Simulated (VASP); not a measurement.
# CuI (R3m) in VASP: single point with HSE06

Aim: the single point of CuI with HSE06.

Everything below comes from runs of VASP 6.6.1. Logs are shortened: lines on timing, memory, paths and dates and some standing lists are left out, and cuts for length are marked.

**1. The cell of the first run**

It takes space group R3m (No. 160, trigonal). Conventional cell: a = 4.238 Å, b = 4.238 Å, c = 10.474 Å, α = 90.00°, β = 90.00°, γ = 120.00°. Cu (site symmetry 3m) has 4 I at 2.60 Å within 3.4 Å. I (site symmetry 3m) has 4 Cu at 2.60 Å within 3.4 Å.

**2. Single point, HSE06 (epitaxial 111 strain -0.5%)**

The input, POSCAR:

```
CuI
1.0
    0.0176848947      3.0146538677      3.0146538677
    3.0146538677      0.0176848947      3.0146538677
    3.0146538677      3.0146538677      0.0176848947
Cu I
1 1
Direct
    0.0006916667      0.0006916667      0.0006916667
    0.2493083333      0.2493083333      0.2493083333
```

The input, INCAR.step1:

```
PREC = Accurate
ENCUT = 520
EDIFF = 1E-5
ISMEAR = 0
SIGMA = 0.01
LREAL = F
LASPH = T
NELM = 100
ALGO = Normal
ISIF = 2
LWAVE = T
GGA = PE
NBANDS = 16
KPAR = 2
```

The input, INCAR.step2:

```
PREC = Accurate
ENCUT = 520
EDIFF = 1E-6
ISMEAR = 0
SIGMA = 0.01
LREAL = F
LASPH = T
NELM = 100
ALGO = Normal
ISIF = 2
LWAVE = F
LCHARG = T
GGA = PE
LHFCALC = T
HFSCREEN = 0.2079
PRECFOCK = Normal
LVHAR = T
ISTART = 1
NBANDS = 16
KPAR = 2
```

The input, KPOINTS:

```
Automatic mesh
0
Gamma
  6 6 6
```

Potentials or basis: VASP PAW PBE potentials, release 64 (Cu, I).

Command:

```sh
$ cat potpaw_PBE.64/Cu/POTCAR potpaw_PBE.64/I/POTCAR > POTCAR
$ cp INCAR.step1 INCAR
$ mpirun -np 2 vasp_std > vasp.out
$ cp INCAR.step2 INCAR
$ mpirun -np 2 vasp_std > vasp.out
```

OUTCAR:

```text
PREC = Accurate
   ENCUT = 520
   EDIFF = 1E-6
   ISMEAR = 0
   LREAL = F
   LASPH = T
   NELM = 100
   ISIF = 2
   GGA = PE
   LHFCALC = T
   HFSCREEN = 0.2079
   PRECFOCK = Normal
   ISTART = 1

 ion  position               nearest neighbor table
   1  0.001  0.001  0.001-   2 2.60   2 2.60   2 2.60   2 2.60
   2  0.249  0.249  0.249-   1 2.60   1 2.60   1 2.60   1 2.60

  LATTYP: Found a trigonal (rhomboedric) cell.
 ALAT       =     4.2634010648
 COS(alpha) =     0.5058576060

  Lattice vectors:

 A1 = (   0.0176848947,   3.0146538677,   3.0146538677)
 A2 = (   3.0146538677,   0.0176848947,   3.0146538677)
 A3 = (   3.0146538677,   3.0146538677,   0.0176848947)

Analysis of symmetry for initial positions (statically):
=====================================================================
 Subroutine PRICEL returns:
 Original cell was already a primitive cell.

 Routine SETGRP: Setting up the symmetry group for a
 trigonal (rhombohedral) supercell.

 Subroutine GETGRP returns: Found  6 space group operations
 (whereof  6 operations were pure point group operations)
 out of a pool of 12 trial point group operations.

The static configuration has the point symmetry C_3v.

Analysis of symmetry for dynamics (positions and initial velocities):
=====================================================================
 Subroutine PRICEL returns:
 Original cell was already a primitive cell.

 Routine SETGRP: Setting up the symmetry group for a
 trigonal (rhombohedral) supercell.

 Subroutine GETGRP returns: Found  6 space group operations
 (whereof  6 operations were pure point group operations)
 out of a pool of 12 trial point group operations.

The dynamic configuration has the point symmetry C_3v.

 Subroutine INISYM returns: Found  6 space group operations
 (whereof  6 operations are pure point group operations),
 and found     1 'primitive' translations

----------------------------------------------------------------------------------------

                                     Primitive cell

  volume of cell :      54.3130

  direct lattice vectors                    reciprocal lattice vectors
     0.017684895  3.014653868  3.014653868    -0.167323150  0.166347305  0.166347305
     3.014653868  0.017684895  3.014653868     0.166347305 -0.167323150  0.166347305
     3.014653868  3.014653868  0.017684895     0.166347305  0.166347305 -0.167323150

  length of vectors
     4.263401065  4.263401065  4.263401065     0.288686488  0.288686488  0.288686488

  position of ions in fractional coordinates (direct lattice)
     0.000691667  0.000691667  0.000691667
     0.249308333  0.249308333  0.249308333

  ion indices of the primitive-cell ions
   primitive index   ion index
                 1           1
                 2           2

----------------------------------------------------------------------------------------

 KPOINTS: Automatic mesh

Automatic generation of k-mesh.
 Grid dimensions read from file:
 generate k-points for:    6    6    6

 Generating k-lattice:

  Cartesian coordinates                     Fractional coordinates (reciprocal lattice)
    -0.027887192  0.027724551  0.027724551     0.166666667  0.000000000  0.000000000
     0.027724551 -0.027887192  0.027724551     0.000000000  0.166666667  0.000000000
     0.027724551  0.027724551 -0.027887192     0.000000000  0.000000000  0.166666667

  Length of vectors
     0.048114415  0.048114415  0.048114415

  Shift w.r.t. Gamma in fractional coordinates (k-lattice)
     0.000000000  0.000000000  0.000000000

 Subroutine IBZKPT returns following result:
 ===========================================

 Found     32 irreducible k-points:

 Following reciprocal coordinates:
            Coordinates               Weight
  0.000000  0.000000  0.000000      1.000000
  0.166667  0.000000 -0.000000      6.000000
  0.333333  0.000000 -0.000000      6.000000
  0.500000  0.000000 -0.000000      3.000000
  0.166667  0.166667  0.000000      6.000000
  0.333333  0.166667  0.000000     12.000000
[... 16 lines left out ...]
  0.500000  0.500000  0.166667      6.000000
 -0.333333  0.500000  0.166667     12.000000
 [... further k-points ...]
   k-points           NKPTS =     32   k-points in BZ     NKDIM =    216   number of bands    NBANDS=     16
   number of dos      NEDOS =    301   number of ions     NIONS =      2
   total plane-waves  NPLWV =  32768
   dimension x,y,z NGX =    32 NGY =   32 NGZ =   32
   dimension x,y,z NGXF=    64 NGYF=   64 NGZF=   64
   ions per type =               1   1
   NGX,Y,Z   is equivalent  to a cutoff of  12.48, 12.48, 12.48 a.u.
   NGXF,Y,Z  is equivalent  to a cutoff of  24.96, 24.96, 24.96 a.u.
 SYSTEM =  unknown system
   PREC   = accura    normal or accurate (medium, high low for compatibility)
   ISTART =      1    job   : 0-new  1-cont  2-samecut
   ICHARG =      0    charge: 1-file 2-atom 10-const
   ISPIN  =      1    spin polarized calculation?
   LNONCOLLINEAR =      F non collinear calculations
   LSORBIT =      F    spin-orbit coupling
   LASPH  =      T    aspherical Exc in radial PAW
   ENCUT  =  520.0 eV  38.22 Ry    6.18 a.u.   7.93  7.93  7.93*2*pi/ulx,y,z
   NELM   =    100;   NELMIN=  2; NELMDL=  0     # of ELM steps
   EDIFF  = 0.1E-05   stopping-criterion for ELM
   LREAL  =      F    real-space projection
   EDIFFG = 0.1E-04   stopping-criterion for IOM
   NSW    =      0    number of steps for IOM
   IBRION =     -1    ionic relax: 0-MD 1-quasi-New 2-CG
   NFREE  =      0    steps in history (QN), initial steepest desc. (CG)
   ISIF   =      2    stress and relaxation
   ISYM   =      3    0-nonsym 1-usesym 2-fastsym
   POTIM  = 0.5000    time-step for ionic-motion
   TEBEG  =    0.0;   TEEND  =   0.0 temperature during run
   PSTRESS=    0.0 pullay stress
   NELECT =      18.0000    total number of electrons
   NUPDOWN=      -1.0000    fix difference up-down
   EMIN   =  10.00;   EMAX   =-10.00  energy-range for DOS
   EFERMI =   0.00;   METHOD = LEGACY
   ISMEAR =     0;   SIGMA  =   0.01  broadening in eV -4-tet -1-fermi 0-gaus
   EFERMI_NEDOS =   21; number of points for ismear=-14 and -15
   IALGO  =     38    algorithm
   IMIX   =      1    mixing-type and parameters
     AMIX     =   0.40;   BMIX     =  1.00
     AMIX_MAG =   1.60;   BMIX_MAG =  1.00
  volume/ion in A,a.u.               =      27.16       183.26
  Fermi-wavevector in a.u.,A,eV,Ry     =   1.132916  2.140901 17.463058  1.283499
  Thomas-Fermi vector in A             =   2.269618
   LORBIT       =      0    0 simple, 1 ext, 2 COOP (PROOUT), +10 PAW based schemes
   GGA     = PE    functional components
   LHFCALC =     T    Hartree Fock is set to
   PRECFOCK=normal    Normal, Fast or Accurate (Low or Medium for compatibility)
   ENCUT4O =  -1.0   cutoff for four orbital integrals eV
   NKREDX  =     1    reduce k-point grid by
   NKREDY  =     1    reduce k-point grid by
   NKREDZ  =     1    reduce k-point grid by
   AEXX    =    0.2500 exact exchange contribution
   HFSCREEN=    0.2079 screening length (either q_TF or 0.3 A-1)
   HFSCREENC=   0.2079 screening length for correlation (either q_TF or 0.3 A-1)
   ENCUTFOCK=  -1.0 apply spherical cutoff to Coloumb kernel
   IVDW    =     0    specifies the selected vdW correction
   LEPSILON=     F    determine dielectric tensor
   LRPA    =     F    only Hartree local field effects (RPA)
 non-spin polarized calculation
 Gauss-broadening in eV      SIGMA  =   0.01
  energy-cutoff  :      520.00
  volume of cell :       54.31
 maximum number of plane-waves:      1473
  NGX = 24; NGY = 24; NGZ = 24

 number of electron      18.0000011 magnetization

 Free energy of the ion-electron system (eV)
  ---------------------------------------------------
  ext. energy  EPLUGINS =         0.00000000
  ---------------------------------------------------
  free energy    TOTEN  =        -6.44939566 eV

  energy without entropy =       -6.44939566  energy(sigma->0) =       -6.44939566

 E-fermi :   3.8246     XC(G=0):  -7.5110

 val. band max:        3.7754503242   @ k =   0.0000   0.0000   0.0000
 cond. band min:       6.3996982873   @ k =   0.0000   0.0000   0.0000
 fundamental gap:      2.6242479631
 Fermi energy:         3.8245599830

 k-point     1 :       0.0000    0.0000    0.0000
  band No.  band energies     occupation
      1     -11.1368      2.00000
      2      -0.3817      2.00000
      3      -0.3503      2.00000
      4      -0.3503      2.00000
      5       1.1666      2.00000
      6       1.1666      2.00000
[... 8 lines left out ...]
     15      14.9023      0.00000
     16      14.9023      0.00000

 k-point     2 :       0.1667    0.0000   -0.0000
  band No.  band energies     occupation
      1     -10.9884      2.00000
      2      -0.6903      2.00000
      3      -0.3447      2.00000
      4      -0.3217      2.00000
      5       1.1569      2.00000
      6       1.1584      2.00000
[... 8 lines left out ...]
     15      13.9875      0.00000
     16      14.5356      0.00000

 k-point     3 :       0.3333    0.0000   -0.0000
  band No.  band energies     occupation
      1     -10.6609      2.00000
      2      -1.4925      2.00000
      3      -0.2845      2.00000
      4      -0.2725      2.00000
      5       1.1648      2.00000
      6       1.1700      2.00000
[... 8 lines left out ...]
     15      14.4759      0.00000
     16      14.5902      0.00000

 k-point     4 :       0.5000    0.0000   -0.0000
  band No.  band energies     occupation
      1     -10.4778      2.00000
      2      -1.9458      2.00000
      3      -0.2588      2.00000
      4      -0.2533      2.00000
      5       1.1890      2.00000
      6       1.1959      2.00000
[... 8 lines left out ...]
     15      16.2769      0.00000
     16      16.4418      0.00000

 k-point     5 :       0.1667    0.1667    0.0000
  band No.  band energies     occupation
      1     -10.9401      2.00000
      2      -0.7554      2.00000
      3      -0.3399      2.00000
      4      -0.3175      2.00000
      5       1.1158      2.00000
      6       1.1874      2.00000
[... 8 lines left out ...]
     15      15.1943      0.00000
     16      15.6293      0.00000

 k-point     6 :       0.3333    0.1667    0.0000
  band No.  band energies     occupation
      1     -10.6703      2.00000
      2      -1.2824      2.00000
      3      -0.3337      2.00000
      4      -0.2871      2.00000
      5       1.1027      2.00000
      6       1.2024      2.00000
[... 8 lines left out ...]
     15      15.4822      0.00000
     16      15.9097      0.00000
[... 267 lines left out ...]
 k-point    21 :      -0.3333    0.3333    0.1667
  band No.  band energies     occupation
      1     -10.3139      2.00000
      2      -1.4862      2.00000
      3      -0.8646      2.00000
      4      -0.1906      2.00000
      5       1.0687      2.00000
      6       1.1852      2.00000
[... 8 lines left out ...]
     15      16.6517      0.00000
     16      17.4436      0.00000

 k-point    22 :      -0.1667    0.3333    0.1667
  band No.  band energies     occupation
      1     -10.4358      2.00000
      2      -1.5038      2.00000
      3      -0.5739      2.00000
      4      -0.2169      2.00000
      5       1.1146      2.00000
      6       1.1904      2.00000
[... 8 lines left out ...]
     15      16.5576      0.00000
     16      17.6939      0.00000

 k-point    23 :       0.5000    0.5000    0.1667
  band No.  band energies     occupation
      1     -10.3240      2.00000
      2      -1.7391      2.00000
      3      -0.4379      2.00000
      4      -0.1581      2.00000
      5       1.1100      2.00000
      6       1.2183      2.00000
[... 8 lines left out ...]
     15      16.6077      0.00000
     16      17.8128      0.00000

 k-point    24 :      -0.3333    0.5000    0.1667
  band No.  band energies     occupation
      1     -10.2570      2.00000
      2      -1.6332      2.00000
      3      -0.6769      2.00000
      4      -0.1619      2.00000
      5       1.1251      2.00000
      6       1.2176      2.00000
[... 8 lines left out ...]
     15      17.0999      0.00000
     16      17.5702      0.00000

 [... further k-points ...]

------------------------ aborting loop because EDIFF is reached ----------------------------------------

  FORCE on cell =-STRESS in cart. coord.  units (eV):
  Direction    XX          YY          ZZ          XY          YZ          ZX
  --------------------------------------------------------------------------------------
  -------------------------------------------------------------------------------------
  Total        0.4827776      0.4827776      0.4827776     -0.0413486     -0.0413486     -0.0413486
  in kB       14.2414342     14.2414342     14.2414342     -1.2197400     -1.2197400     -1.2197400
  external PRESSURE =      14.2414342 kB  Pullay stress =       0.0000000 kB

 VOLUME and BASIS-vectors are now :
 -----------------------------------------------------------------------------
  energy-cutoff  :      520.00
  volume of cell :       54.31
      direct lattice vectors                 reciprocal lattice vectors
     0.017684895  3.014653868  3.014653868    -0.167323150  0.166347305  0.166347305
     3.014653868  0.017684895  3.014653868     0.166347305 -0.167323150  0.166347305
     3.014653868  3.014653868  0.017684895     0.166347305  0.166347305 -0.167323150

 POSITION                                       TOTAL-FORCE (eV/Angst)
 -----------------------------------------------------------------------------------
      0.00418      0.00418      0.00418        -0.000046     -0.000046     -0.000046
      1.50757      1.50757      1.50757         0.000046      0.000046      0.000046
 -----------------------------------------------------------------------------------
    total drift:                               -0.000591     -0.000606     -0.000569

  FREE ENERGIE OF THE ION-ELECTRON SYSTEM (eV)
  ---------------------------------------------------
  free  energy   TOTEN  =        -6.4493956622 eV

  energy  without entropy=       -6.4493956622  energy(sigma->0) =       -6.44939566
```

Wall time 32 min (2 MPI ranks of Intel Xeon Platinum 8375C at 2.90GHz (Ice Lake), shared host); peak memory 0.31 GiB.

What came out:

```
Free energy            : -6.4494 eV
Pressure               : 1.4 GPa
Band gap on the k mesh : 2.62 eV
```

Stress tensor (GPa, compression positive):
```
 1.42 -0.12 -0.12
-0.12  1.42 -0.12
-0.12 -0.12  1.42
```

Caveat: the cell differs from its parent crystal (epitaxial 111 strain -0.5%); the PAW data sets were made with another functional, which shifts forces and pressure a little; spin-orbit coupling is left out, which moves the levels of the heavy elements.
